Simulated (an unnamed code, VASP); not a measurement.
**Two plane-wave programs on KY3**

```
CELL_PARAMETERS angstrom
6.98528 0.00000 0.00000
-3.49264 6.04943 0.00000
0.00000 0.00000 5.60676
ATOMIC_POSITIONS crystal
K 0.33333 0.66667 0.25000
K 0.66667 0.33333 0.75000
Y 0.83300 0.66600 0.25000
Y 0.16700 0.83300 0.75000
Y 0.33400 0.16700 0.25000
Y 0.16700 0.33400 0.75000
Y 0.83300 0.16700 0.25000
Y 0.66600 0.83300 0.75000
```

Alike in both runs: task relaxation of cell and atoms; functional PBE; k mesh 3 × 3 × 4; occupations gaussian, width 0.1 eV; no spin polarisation.

```csv
,VASP,unnamed code
version,VASP 6.6.1,unnamed code
potentials or method,"VASP PAW PBE potentials, release 64 (K_sv, Y_sv)","scalar-relativistic, plane waves, PAW"
plane-wave cutoff (eV),600,420
valence electrons in the cell,84,84
```

```csv
,VASP,unnamed code,unnamed code less VASP
"gap on the k mesh at the Fermi level, each at its own relaxed structure (eV)",none,none,-
relaxed volume (Å³/atom),38.73,38.78,+0.054
relaxed length of the cell vector where the two differ most in proportion (Å),5.745,5.757,+0.0125
```

A gap of «none» marks a metal or a gap that the smearing closes.

Noted on VASP's run: the volume moved by over 15 %.

How long it took:

- unnamed code: 59 s of wall time on 1 thread of an Arm Neoverse V1, started by `dft run input.yaml --threads 1 --pin off --max-ram 2560MiB --backend cpu --events-out ev --progress --plain --runs-dir out`.

Each run was timed once on a host shared with other jobs, which can slow it. The unnamed code's time covers its whole relaxation, of 7 steps. The unnamed code was a development build. These times show the scale of the cost.
